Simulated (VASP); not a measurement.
# ZnAu in VASP: notebook, part 3 of 3

VASP 6.6.1. The steps go on from the part before.

## Step 5: Single point, PBE

This run uses another cell than the first one, of 16.24 Å³/atom.

Contents of INCAR:

```
SYSTEM = ZnAu
  PREC = Accurate
  ENCUT = 520
  EDIFF = 1E-6
  ISMEAR = 0
  SIGMA = 0.1
  LREAL = .FALSE.
  LASPH = .TRUE.
  NELM = 80
  ALGO = Normal
  ISIF = 2
  LWAVE = .FALSE.
  LCHARG = .FALSE.
  GGA = PE
  NBANDS = 18
```

Contents of KPOINTS:

```
Automatic mesh
0
G
  6 6 6
  0 0 0
```

Contents of POSCAR:

```
ZnAu
1.0
    3.1905344127      0.0000000000      0.0000000000
    0.0000000000      3.1905344127      0.0000000000
    0.0000000000      0.0000000000      3.1905344127
Zn Au
1 1
Direct
    0.5000000000      0.5000000000      0.5000000000
    0.0000000000      0.0000000000      0.0000000000
```

Potentials or basis: VASP PAW PBE potentials, release 64 (Zn, Au).

Run with:

```sh
cat potpaw_PBE.64/Zn/POTCAR potpaw_PBE.64/Au/POTCAR > POTCAR
mpirun -np 1 vasp_std > vasp.out
```

OUTCAR:

```text
SYSTEM = ZnAu
   PREC = Accurate
   ENCUT = 520
   EDIFF = 1E-6
   ISMEAR = 0
   LREAL = .FALSE.
   LASPH = .TRUE.
   NELM = 80
   ISIF = 2
   GGA = PE

 ion  position               nearest neighbor table
   1  0.500  0.500  0.500-   2 2.76   2 2.76   2 2.76   2 2.76   2 2.76   2 2.76   2 2.76   2 2.76

   2  0.000  0.000  0.000-   1 2.76   1 2.76   1 2.76   1 2.76   1 2.76   1 2.76   1 2.76   1 2.76

  LATTYP: Found a simple cubic cell.
 ALAT       =     3.1905344127

  Lattice vectors:

 A1 = (   3.1905344127,   0.0000000000,   0.0000000000)
[... 601 lines left out ...]

  FORCE on cell =-STRESS in cart. coord.  units (eV):
  Direction    XX          YY          ZZ          XY          YZ          ZX
  --------------------------------------------------------------------------------------
  -------------------------------------------------------------------------------------
  Total       -0.0140390     -0.0140390     -0.0140390     -0.0000000      0.0000000     -0.0000000
  in kB       -0.6925607     -0.6925607     -0.6925607     -0.0000000      0.0000000     -0.0000000
  external PRESSURE =      -0.6925607 kB  Pullay stress =       0.0000000 kB

 VOLUME and BASIS-vectors are now :
 -----------------------------------------------------------------------------
  energy-cutoff  :      520.00
  volume of cell :       32.48
      direct lattice vectors                 reciprocal lattice vectors
     3.190534413  0.000000000  0.000000000     0.313427116  0.000000000  0.000000000
     0.000000000  3.190534413  0.000000000     0.000000000  0.313427116  0.000000000
     0.000000000  0.000000000  3.190534413     0.000000000  0.000000000  0.313427116

 POSITION                                       TOTAL-FORCE (eV/Angst)
 -----------------------------------------------------------------------------------
      1.59527      1.59527      1.59527         0.000000      0.000000      0.000000
      0.00000      0.00000      0.00000         0.000000      0.000000      0.000000
 -----------------------------------------------------------------------------------
    total drift:                                0.000000      0.000000     -0.000000

  FREE ENERGIE OF THE ION-ELECTRON SYSTEM (eV)
  ---------------------------------------------------
  free  energy   TOTEN  =        -4.7085009555 eV

  energy  without entropy=       -4.6991280744  energy(sigma->0) =       -4.70381451
```

It took 13 s on 1 thread of Oxide Virtual Turin-like, shared host; peak memory 0.11 GiB.

Results:

* Free energy: -4.7085 eV
* Pressure: -0.1 GPa
* Band gap on the k mesh: zero (an odd number of electrons rules out a gap without spin polarisation)

Levels at points of the mesh, in eV from the Fermi level:
```
           k point  band 9  band 10  band 11  band 12  band 13  band 14
(0.00, 0.00, 0.00)   -3.77    -3.77    -3.77     4.85     4.85     4.85
(0.50, 0.00, 0.00)   -4.85    -4.85    -3.91    -2.47    10.26    10.77
(0.50, 0.50, 0.00)   -4.11    -3.22    -1.89    -1.89     0.60     2.17
(0.50, 0.50, 0.50)   -3.17    -3.17     1.20     3.24     3.63     3.63
```

Caveat: spin-orbit coupling is left out, which moves the levels of the heavy elements.

## Step 6: Relaxation of cell and atoms, PBE

This run uses another cell than the first one, of 15.63 Å³/atom.

Contents of INCAR:

```
PREC     = Accurate       # precision mode
ENCUT    = 600            # plane-wave cutoff, eV
EDIFF    = 1E-6           # SCF threshold, eV
ISMEAR   = 0              # smearing method
SIGMA    = 0.1            # smearing width, eV
LREAL    = F              # projectors in reciprocal space
LASPH    = T              # aspherical terms in the spheres
NELM     = 100            # most SCF steps
ALGO     = Fast           # electronic algorithm
ISIF     = 3              # what is computed and relaxed
LWAVE    = F              # write WAVECAR
LCHARG   = F              # write CHGCAR
GGA      = PE             # functional
IBRION   = 2              # ionic algorithm
NSW      = 90             # ionic steps
EDIFFG   = -0.04          # ionic threshold
```

Contents of KPOINTS:

```
regular mesh
0
Gamma
  6 6 6
```

Contents of POSCAR:

```
ZnAu
1.0
    3.1500525100      0.0000000000      0.0000000000
    0.0000000000      3.1500525100      0.0000000000
    0.0000000000      0.0000000000      3.1500525100
Zn Au
1 1
Direct
    0.5000000000      0.5000000000      0.5000000000
    0.0000000000      0.0000000000      0.0000000000
```

Potentials or basis: VASP PAW PBE potentials, release 64 (Zn, Au).

Run with:

```sh
cat potpaw_PBE.64/Zn/POTCAR potpaw_PBE.64/Au/POTCAR > POTCAR
mpirun -np 1 vasp_std > vasp.out
```

Wall time 50 s (1 thread of Oxide Virtual Turin-like, shared host); peak memory 0.14 GiB.

Results (log left out):

```
Free energy                           : -4.7077 eV
Relaxed volume                        : 16.24 Å³/atom
Relaxed cell                          : a = 3.190 Å, b = 3.190 Å, c = 3.190 Å, α = 90.00°, β = 90.00°, γ = 90.00°
Space group after relaxing (to 0.1 Å) : Pm-3m (No. 221)
Energy gained by relaxing             : 8.7 meV/atom
Ionic steps                           : 3
Pressure after relaxing               : 0.0 GPa
Band gap on the k mesh                : zero (an odd number of electrons rules out a gap without spin polarisation)
```

The path:
| step | energy change (eV) | largest force (eV/Å) | pressure (GPa) | volume (Å³) |
| --- | --- | --- | --- | --- |
| 1 | 0.0000 | 0.0000 | 4.82 | 31.26 |
| 2 | -0.0080 | 0.0000 | -3.12 | 33.43 |
| 3 | -0.0175 | 0.0000 | -0.02 | 32.48 |

Final structure:
```
Zn Au
1.0
     3.19045    0.00000    0.00000
     0.00000    3.19045    0.00000
     0.00000    0.00000    3.19045
Zn Au
1 1
Direct
  0.50000 0.50000 0.50000
  0.00000 0.00000 0.00000
```

Levels at points of the mesh, in eV from the Fermi level:
```
           k point  band 7  band 8  band 9  band 10  band 11  band 12  band 13  band 14  band 15
(0.00, 0.00, 0.00)   -5.37   -5.37   -3.77    -3.77    -3.77     4.85     4.85     4.85     8.26
(0.50, 0.00, 0.00)   -5.66   -5.39   -4.85    -4.85    -3.91    -2.47    10.26    10.80    10.80
(0.50, 0.50, 0.00)   -5.02   -4.11   -4.11    -3.22    -1.89    -1.89     0.61     2.17    10.10
(0.50, 0.50, 0.50)   -6.26   -6.26   -3.17    -3.17     1.20     3.25     3.63     3.63     3.63
```

Caveat: spin-orbit coupling is left out, which moves the levels of the heavy elements.

## Step 7: Single point, PBE

Contents of INCAR:

```
PREC = Accurate
ENCUT = 520
EDIFF = 1E-7
ISMEAR = 0
SIGMA = 0.1
LREAL = False
LASPH = True
NELM = 80
ALGO = Normal
ISIF = 2
LWAVE = False
LCHARG = False
GGA = PE
NBANDS = 18
```

Contents of KPOINTS:

```
regular mesh
0
Gamma
  18 18 18
```

Contents of POSCAR:

```
ZnAu
1.0
    3.1865341854      0.0000000000      0.0000000000
    0.0000000000      3.1865341854      0.0000000000
    0.0000000000      0.0000000000      3.1865341854
Zn Au
1 1
Direct
    0.5000000000      0.5000000000      0.5000000000
    0.0000000000      0.0000000000      0.0000000000
```

Run with:

```sh
cat potpaw_PBE.64/Zn/POTCAR potpaw_PBE.64/Au/POTCAR > POTCAR
mpirun -np 1 vasp_std > vasp.out
```

Run time: 1.9 min. Hardware: 1 thread of Oxide Virtual Turin-like, shared host; peak memory 0.21 GiB.

The run converged. Its results:

| Quantity | Value |
| --- | --- |
| Free energy | -4.7519 eV |
| Pressure | 0.1 GPa |
| Band gap on the k mesh | zero (an odd number of electrons rules out a gap without spin polarisation) |

Levels at points of the mesh, in eV from the Fermi level:
| k point | band 9 | band 10 | band 11 | band 12 | band 13 | band 14 | band 15 | band 16 |
| --- | --- | --- | --- | --- | --- | --- | --- | --- |
| (0.00, 0.00, 0.00) | -3.71 | -3.71 | -3.71 | 4.92 | 4.92 | 4.92 | 8.36 | 11.84 |
| (0.50, 0.00, 0.00) | -4.80 | -4.80 | -3.84 | -2.40 | 10.32 | 10.86 | 10.86 | 10.89 |
| (0.50, 0.50, 0.00) | -4.05 | -3.15 | -1.85 | -1.85 | 0.68 | 2.25 | 10.18 | 12.52 |
| (0.50, 0.50, 0.50) | -3.11 | -3.11 | 1.27 | 3.33 | 3.69 | 3.69 | 3.69 | 5.68 |

Caveat: spin-orbit coupling is left out, which moves the levels of the heavy elements.

## Step 8: Overview

```tsv
task	cell	k mesh	cutoff (eV)	gap on the mesh (eV)	pressure (GPa)	relaxed volume (Å³/atom)
single point	a = 3.141, b = 3.141, c = 3.281 Å, 2 atoms	20 × 20 × 14	520	none	0.1	-
relaxation of cell and atoms	relaxed from a = 3.191 Å, 2 atoms	18 × 18 × 18	600	none	0.0	16.20
single point	a = 3.150 Å, 2 atoms	6 × 6 × 6	520	none	4.7	-
single point	a = 3.191 Å, 2 atoms	6 × 6 × 6	520	none	-0.1	-
relaxation of cell and atoms	relaxed from a = 3.150 Å, 2 atoms	6 × 6 × 6	600	none	0.0	16.24
single point	a = 3.187 Å, 2 atoms	18 × 18 × 18	520	none	0.1	-
```

Alike in all rows: level PBE; potentials or basis VASP PAW PBE potentials, release 64 (Zn, Au); no spin polarisation; smearing gaussian 0.1 eV.

Caveats: spin-orbit coupling is left out, which moves the levels of the heavy elements; the cell stands under pressure (at least some runs).

Total energies depend on the potentials used, so only differences within one code and one set of settings carry meaning.
